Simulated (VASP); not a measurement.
# FeP2H4O2 (C2/m) in VASP: single point with PBE

Aim: the single point of FeP2H4O2 with PBE.

All numbers are computed with VASP 6.6.1; they aren't measurements. Logs are shortened: lines on timing, memory, paths and dates and some standing lists are left out, and cuts for length are marked.

### 1 The cell of the first run

It takes space group C2/m (No. 12, monoclinic). The conventional cell has a = 6.873 Å, b = 7.963 Å, c = 3.413 Å, α = 90.00°, β = 98.20°, γ = 90.00°. O (site symmetry 2) has 2 H at 0.86 Å within 1.2 Å. Fe (site symmetry 2/m) has 2 O at 1.93 Å and 4 P at 2.33 to 2.37 Å and 4 H at 2.54 Å within 2.6 Å. H (site symmetry 1) has 1 O at 0.86 Å within 1.2 Å. Within 2.8 Å of P (site symmetry m) lie 2 H at 2.14 Å and 2 Fe at 2.33 to 2.37 Å.

### 2 Single point, PBE

Contents of POSCAR:

```
FeP2H4O2
1.0
    3.4363350000      3.9814080000      0.0000000000
    3.4363350000     -3.9814080000      0.0000000000
    0.4867370000      0.0000000000     -3.3777420000
O Fe H P
2 1 4 2
Direct
    0.2419000000      0.7581000000      0.0000000000
    0.7581000000      0.2419000000      0.0000000000
    0.0000000000      0.0000000000      0.0000000000
    0.3866000000      0.7704000000      0.8558000000
    0.2296000000      0.6134000000      0.1442000000
    0.6134000000      0.2296000000      0.1442000000
    0.7704000000      0.3866000000      0.8558000000
    0.2381000000      0.2381000000      0.4396000000
    0.7619000000      0.7619000000      0.5604000000
```

Contents of INCAR.step1:

```
  PREC = Accurate
  ENCUT = 520
  EDIFF = 1E-7
  ISMEAR = 1
  SIGMA = 0.2804
  LREAL = F
  LASPH = T
  NELM = 100
  ALGO = Normal
  ISIF = 2
  LWAVE = F
  LCHARG = T
  LMAXMIX = 4
  GGA = PE
  NBANDS = 27
```

Contents of KPOINTS.step1:

```
Automatic mesh
0
Gamma
  5 5 7
```

Contents of INCAR.step2:

```
  PREC = Accurate
  ENCUT = 520
  EDIFF = 1E-7
  ISMEAR = -5
  SIGMA = 0.2804
  LREAL = F
  LASPH = T
  NELM = 100
  ALGO = Normal
  ISIF = 2
  LWAVE = F
  LCHARG = F
  LMAXMIX = 4
  GGA = PE
  LORBIT = 11
  NBANDS = 27
  NEDOS = 1001
  ICHARG = 11
```

Contents of KPOINTS.step2:

```
Automatic mesh
0
Gamma
  8 8 11
```

Potentials or basis: VASP PAW PBE potentials, release 64 (O, Fe, H, P).

Launch:

```
$ cat potpaw_PBE.64/O/POTCAR potpaw_PBE.64/Fe/POTCAR potpaw_PBE.64/H/POTCAR potpaw_PBE.64/P/POTCAR > POTCAR
$ cp INCAR.step1 INCAR
$ cp KPOINTS.step1 KPOINTS
$ mpirun -np 1 vasp_std > vasp.out
$ cp INCAR.step2 INCAR
$ cp KPOINTS.step2 KPOINTS
$ mpirun -np 1 vasp_std > vasp.out
```

OUTCAR:

```text
PREC = Accurate
   ENCUT = 520
   EDIFF = 1E-7
   ISMEAR = -5
   LREAL = F
   LASPH = T
   NELM = 100
   ISIF = 2
   GGA = PE
   LORBIT = 11
   ICHARG = 11

 ion  position               nearest neighbor table
   1  0.242  0.758  0.000-   4 0.86   5 0.86   3 1.93
   2  0.758  0.242  0.000-   6 0.86   7 0.86   3 1.93
   3  0.000  0.000  0.000-   1 1.93   2 1.93   9 2.33   8 2.33   9 2.37   8 2.37
   4  0.387  0.770  0.856-   1 0.86
   5  0.230  0.613  0.144-   1 0.86
   6  0.613  0.230  0.144-   2 0.86
   7  0.770  0.387  0.856-   2 0.86
   8  0.238  0.238  0.440-   3 2.33   3 2.37
   9  0.762  0.762  0.560-   3 2.33   3 2.37

  LATTYP: Found a base centered monoclinic cell.
 ALAT       =     6.8726700000
 B/A-ratio  =     1.1586204488
 C/A-ratio  =     0.4965510529
 COS(beta)  =    -0.1426280559

  Lattice vectors:

 A1 = (  -3.4363350000,  -3.9814080000,   0.0000000000)
 A2 = (  -3.4363350000,   3.9814080000,   0.0000000000)
 A3 = (   0.4867370000,   0.0000000000,  -3.3777420000)

Analysis of symmetry for initial positions (statically):
=====================================================================
 Subroutine PRICEL returns:
 Original cell was already a primitive cell.

 Routine SETGRP: Setting up the symmetry group for a
 base centered monoclinic supercell.

 Subroutine GETGRP returns: Found  4 space group operations
 (whereof  4 operations were pure point group operations)
 out of a pool of  4 trial point group operations.

The static configuration has the point symmetry C_2h.

Analysis of symmetry for dynamics (positions and initial velocities):
=====================================================================
 Subroutine PRICEL returns:
 Original cell was already a primitive cell.

 Routine SETGRP: Setting up the symmetry group for a
 base centered monoclinic supercell.

 Subroutine GETGRP returns: Found  4 space group operations
 (whereof  4 operations were pure point group operations)
 out of a pool of  4 trial point group operations.

The dynamic configuration has the point symmetry C_2h.

 Subroutine INISYM returns: Found  4 space group operations
 (whereof  4 operations are pure point group operations),
 and found     1 'primitive' translations

----------------------------------------------------------------------------------------

                                     Primitive cell

  volume of cell :      92.4248

  direct lattice vectors                    reciprocal lattice vectors
     3.436335000  3.981408000  0.000000000     0.145503858  0.125583713  0.020967295
     3.436335000 -3.981408000  0.000000000     0.145503858 -0.125583713  0.020967295
     0.486737000  0.000000000 -3.377742000     0.000000000  0.000000000 -0.296055767

  length of vectors
     5.259278267  5.259278267  3.412631525     0.193344949  0.193344949  0.296055767

  position of ions in fractional coordinates (direct lattice)
     0.241900000  0.758100000  0.000000000
     0.758100000  0.241900000  0.000000000
     0.000000000  0.000000000  0.000000000
     0.386600000  0.770400000  0.855800000
     0.229600000  0.613400000  0.144200000
     0.613400000  0.229600000  0.144200000
     0.770400000  0.386600000  0.855800000
     0.238100000  0.238100000  0.439600000
     0.761900000  0.761900000  0.560400000

  ion indices of the primitive-cell ions
   primitive index   ion index
                 1           1
                 2           2
                 3           3
                 4           4
                 5           5
                 6           6
                 7           7
                 8           8
                 9           9

----------------------------------------------------------------------------------------

 KPOINTS: Automatic mesh

Automatic generation of k-mesh.
 Grid dimensions read from file:
 generate k-points for:    8    8   11

 Generating k-lattice:

  Cartesian coordinates                     Fractional coordinates (reciprocal lattice)
     0.018187982  0.015697964  0.002620912     0.125000000  0.000000000  0.000000000
     0.018187982 -0.015697964  0.002620912     0.000000000  0.125000000  0.000000000
     0.000000000  0.000000000 -0.026914161     0.000000000  0.000000000  0.090909091

  Length of vectors
     0.024168119  0.024168119  0.026914161

  Shift w.r.t. Gamma in fractional coordinates (k-lattice)
     0.000000000  0.000000000  0.000000000

 TETIRR: Found   2098 inequivalent tetrahedra from     4224

 Subroutine IBZKPT returns following result:
 ===========================================

 Found    201 irreducible k-points:

 Following reciprocal coordinates:
            Coordinates               Weight
  0.000000  0.000000  0.000000      1.000000
  0.125000  0.000000  0.000000      4.000000
  0.250000  0.000000  0.000000      4.000000
  0.375000 -0.000000 -0.000000      4.000000
  0.500000  0.000000  0.000000      2.000000
  0.125000  0.125000  0.000000      2.000000
[... 16 lines left out ...]
  0.125000  0.000000  0.090909      4.000000
  0.250000  0.000000  0.090909      4.000000
 [... further k-points ...]
   k-points           NKPTS =    201   k-points in BZ     NKDIM =    201   number of bands    NBANDS=     27
   number of dos      NEDOS =   1001   number of ions     NIONS =      9
   total plane-waves  NPLWV =  44800
   dimension x,y,z NGX =    40 NGY =   40 NGZ =   28
   dimension x,y,z NGXF=    80 NGYF=   80 NGZF=   56
   ions per type =               2   1   4   2
   NGX,Y,Z   is equivalent  to a cutoff of  12.64, 12.64, 13.64 a.u.
   NGXF,Y,Z  is equivalent  to a cutoff of  25.29, 25.29, 27.28 a.u.
 SYSTEM =  unknown system
   PREC   = accura    normal or accurate (medium, high low for compatibility)
   ISTART =      0    job   : 0-new  1-cont  2-samecut
   ICHARG =     11    charge: 1-file 2-atom 10-const
   ISPIN  =      1    spin polarized calculation?
   LNONCOLLINEAR =      F non collinear calculations
   LSORBIT =      F    spin-orbit coupling
   LASPH  =      T    aspherical Exc in radial PAW
   ENCUT  =  520.0 eV  38.22 Ry    6.18 a.u.   9.78  9.78  6.35*2*pi/ulx,y,z
   NELM   =    100;   NELMIN=  2; NELMDL=  0     # of ELM steps
   EDIFF  = 0.1E-06   stopping-criterion for ELM
   LREAL  =      F    real-space projection
   EDIFFG = 0.1E-05   stopping-criterion for IOM
   NSW    =      0    number of steps for IOM
   IBRION =     -1    ionic relax: 0-MD 1-quasi-New 2-CG
   NFREE  =      0    steps in history (QN), initial steepest desc. (CG)
   ISIF   =      2    stress and relaxation
   ISYM   =      2    0-nonsym 1-usesym 2-fastsym
   POTIM  = 0.5000    time-step for ionic-motion
   TEBEG  =    0.0;   TEEND  =   0.0 temperature during run
   PSTRESS=    0.0 pullay stress
   NELECT =      34.0000    total number of electrons
   NUPDOWN=      -1.0000    fix difference up-down
   EMIN   =  10.00;   EMAX   =-10.00  energy-range for DOS
   EFERMI =   0.00;   METHOD = LEGACY
   ISMEAR =    -5;   SIGMA  =   0.28  broadening in eV -4-tet -1-fermi 0-gaus
   EFERMI_NEDOS =   21; number of points for ismear=-14 and -15
   IALGO  =     38    algorithm
   IMIX   =      4    mixing-type and parameters
     AMIX     =   0.40;   BMIX     =  1.00
     AMIX_MAG =   1.60;   BMIX_MAG =  1.00
  volume/ion in A,a.u.               =      10.27        69.30
  Fermi-wavevector in a.u.,A,eV,Ry     =   1.173019  2.216684 18.721246  1.375973
  Thomas-Fermi vector in A             =   2.309438
   LORBIT       =     11    0 simple, 1 ext, 2 COOP (PROOUT), +10 PAW based schemes
   GGA     = PE    functional components
   LHFCALC =     F    Hartree Fock is set to
   AEXX    =    0.0000 exact exchange contribution
   IVDW    =     0    specifies the selected vdW correction
   LEPSILON=     F    determine dielectric tensor
   LRPA    =     F    only Hartree local field effects (RPA)
 non-spin polarized calculation
 Fermi weights with tetrahedron method with Bloechl corrections
  energy-cutoff  :      520.00
  volume of cell :       92.42
 maximum number of plane-waves:      2507

 number of electron      33.9999983 magnetization

 Free energy of the ion-electron system (eV)
  ---------------------------------------------------
  ext. energy  EPLUGINS =         0.00000000
  ---------------------------------------------------
  free energy    TOTEN  =       -42.34394800 eV

  energy without entropy =      -42.34394800  energy(sigma->0) =      -42.34394800

 E-fermi :   3.1939     XC(G=0):  -9.6957

 val. band max:        3.2461997706   @ k =   0.3750  -0.0000   0.2727
 cond. band min:       3.1714518487   @ k =  -0.2500   0.5000   0.3636
 fundamental gap:     -0.0747479219
 Fermi energy:         3.1938742352

 k-point     1 :       0.0000    0.0000    0.0000
  band No.  band energies     occupation
      1     -20.3323      2.00000
      2     -20.1696      2.00000
      3      -7.8951      2.00000
      4      -7.6094      2.00000
      5      -7.3120      2.00000
      6      -5.8213      2.00000
[... 19 lines left out ...]
     26      10.8574      0.00000
     27      12.5776      0.00000

 k-point     2 :       0.1250    0.0000    0.0000
  band No.  band energies     occupation
      1     -20.3259      2.00000
      2     -20.1753      2.00000
      3      -7.9245      2.00000
      4      -7.7151      2.00000
      5      -7.1783      2.00000
      6      -6.0320      2.00000
[... 19 lines left out ...]
     26      10.8536      0.00000
     27      12.6824      0.00000

 k-point     3 :       0.2500    0.0000    0.0000
  band No.  band energies     occupation
      1     -20.3082      2.00000
      2     -20.1912      2.00000
      3      -8.0449      2.00000
      4      -7.7802      2.00000
      5      -7.0010      2.00000
      6      -6.2645      2.00000
[... 19 lines left out ...]
     26      11.2455      0.00000
     27      12.7962      0.00000

 k-point     4 :       0.3750   -0.0000   -0.0000
  band No.  band energies     occupation
      1     -20.2833      2.00000
      2     -20.2148      2.00000
      3      -8.1680      2.00000
      4      -7.7850      2.00000
      5      -6.8948      2.00000
      6      -6.3972      2.00000
[... 19 lines left out ...]
     26      11.8264      0.00000
     27      12.7853      0.00000
[... 516 lines left out ...]
      4      -7.7650      2.00000
      5      -7.0909      2.00000
      6      -5.8413      2.00000
[... 19 lines left out ...]
     26      11.2880      0.00000
     27      12.4219      0.00000

 k-point    23 :       0.1250    0.0000    0.0909
  band No.  band energies     occupation
      1     -20.3201      2.00000
      2     -20.1695      2.00000
      3      -7.9273      2.00000
      4      -7.6210      2.00000
      5      -7.2551      2.00000
      6      -5.8732      2.00000
[... 19 lines left out ...]
     26      11.4361      0.00000
     27      12.4836      0.00000

 k-point    24 :       0.2500    0.0000    0.0909
  band No.  band energies     occupation
      1     -20.3036      2.00000
      2     -20.1846      2.00000
      3      -8.0112      2.00000
      4      -7.6524      2.00000
      5      -7.1860      2.00000
      6      -6.0993      2.00000
[... 19 lines left out ...]
     26      11.5403      0.00000
     27      12.5966      0.00000

 [... further k-points ...]
[... 5 lines left out ...]
  --------------------------------------------------------------------------------------
  -------------------------------------------------------------------------------------
  Total        8.5379013     14.5457700      6.6990788      0.0000000      0.0000000     12.3154974
  in kB      148.0038666    252.1498123    116.1280197      0.0000000      0.0000000    213.4882076
  external PRESSURE =     172.0938996 kB  Pullay stress =       0.0000000 kB

 VOLUME and BASIS-vectors are now :
 -----------------------------------------------------------------------------
  energy-cutoff  :      520.00
  volume of cell :       92.42
      direct lattice vectors                 reciprocal lattice vectors
     3.436335000  3.981408000  0.000000000     0.145503858  0.125583713  0.020967295
     3.436335000 -3.981408000  0.000000000     0.145503858 -0.125583713  0.020967295
     0.486737000  0.000000000 -3.377742000     0.000000000  0.000000000 -0.296055767

 POSITION                                       TOTAL-FORCE (eV/Angst)
 -----------------------------------------------------------------------------------
      3.43634     -2.05520      0.00000         0.000000    -10.299656      0.000000
      3.43634      2.05520      0.00000         0.000000     10.299656      0.000000
      0.00000      0.00000      0.00000         0.000000      0.000000      0.000000
      4.39239     -1.52806     -2.89067         5.561418      5.050162      5.829260
      2.96702     -1.52806     -0.48707        -5.561418      5.050162     -5.829260
      2.96702      1.52806     -0.48707        -5.561418     -5.050162     -5.829260
      4.39239      1.52806     -2.89067         5.561418     -5.050162      5.829260
      1.85035      0.00000     -1.48486        -1.289022      0.000000     -0.779247
      5.50905      0.00000     -1.89289         1.289022      0.000000      0.779247
 -----------------------------------------------------------------------------------
    total drift:                                0.000000     -0.000000     -0.000000

  FREE ENERGIE OF THE ION-ELECTRON SYSTEM (eV)
  ---------------------------------------------------
  free  energy   TOTEN  =       -42.3439480037 eV

  energy  without entropy=      -42.3439480037  energy(sigma->0) =      -42.34394800

 total charge

# of ion       s       p       d       tot
------------------------------------------
    1        1.586   3.862   0.000   5.447
    2        1.586   3.862   0.000   5.447
    3        0.419   0.540   6.322   7.281
    4        0.757   0.266   0.000   1.024
    5        0.757   0.266   0.000   1.024
    6        0.757   0.266   0.000   1.024
    7        0.757   0.266   0.000   1.024
    8        1.103   1.325   0.000   2.427
    9        1.103   1.325   0.000   2.427
--------------------------------------------------
tot          8.825  11.979   6.322  27.125
```

Wall time 7.6 min (1 thread of AMD EPYC 7R43 (Zen 3), shared host); peak memory 0.52 GiB.

What came out:

```yaml
Valence_electrons_inside_the_program's_atomic_spheres: O 5.45; Fe 7.28; H 1.02; P 2.43
```

Levels at points of the mesh, in eV from the Fermi level:
```tsv
k point	band 14	band 15	band 16	band 17	band 18	band 19	band 20	band 21
(0.00, 0.00, 0.00)	-0.97	-0.40	0.16	0.18	0.86	1.20	2.11	3.40
(0.50, 0.00, 0.00)	-1.30	-0.61	-0.40	-0.34	0.20	0.92	2.13	3.40
(0.50, 0.50, 0.00)	-1.74	-0.85	-0.41	0.41	1.19	1.20	1.32	3.23
```

Caveat: so wide a smearing shifts energies and pressures; the run has no spin polarisation.
